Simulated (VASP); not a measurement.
Crystal: BN.

```
CELL_PARAMETERS angstrom
0.00000 1.80483 1.80483
1.80483 0.00000 1.80483
1.80483 1.80483 0.00000
ATOMIC_POSITIONS crystal
B 0.00000 0.00000 0.00000
N 0.25000 0.25000 0.25000
```

Base run:

```yaml
Program: VASP 6.6.1
Functional: PBE
Potentials_or_basis: VASP PAW PBE potentials, release 64 (B, N)
Cutoff: 600 eV
k_mesh: 10 × 10 × 10
Occupations: gaussian, width 0.01 eV
Spin: no spin polarisation
```

Its results: band gap on the k mesh 4.46 eV (least direct gap 8.84 eV); pressure 4.7 GPa.

Question: The run is repeated on the same cell with these changes: functional from PBE to r2SCAN; cutoff from 600 eV to 660 eV. What comes out?

Answer: Band gap on the k mesh 4.98 eV (least direct gap 9.55 eV); pressure 1.2 GPa.

Caveats: the cell stands under pressure (at least some runs); the PAW data sets were made with another functional, which shifts forces and pressure a little (at least some runs).

A k mesh can miss the band edges.

Wall times with 2 atoms in the input: PBE single point, 5.6 s; r2SCAN single point, 23 s. They ran on one MPI rank of Intel Xeon 8481C. Launch command: `mpirun -np 1 vasp_std > vasp.out`. Each time covers all that its run computed. The hosts were shared, so the times are rough.
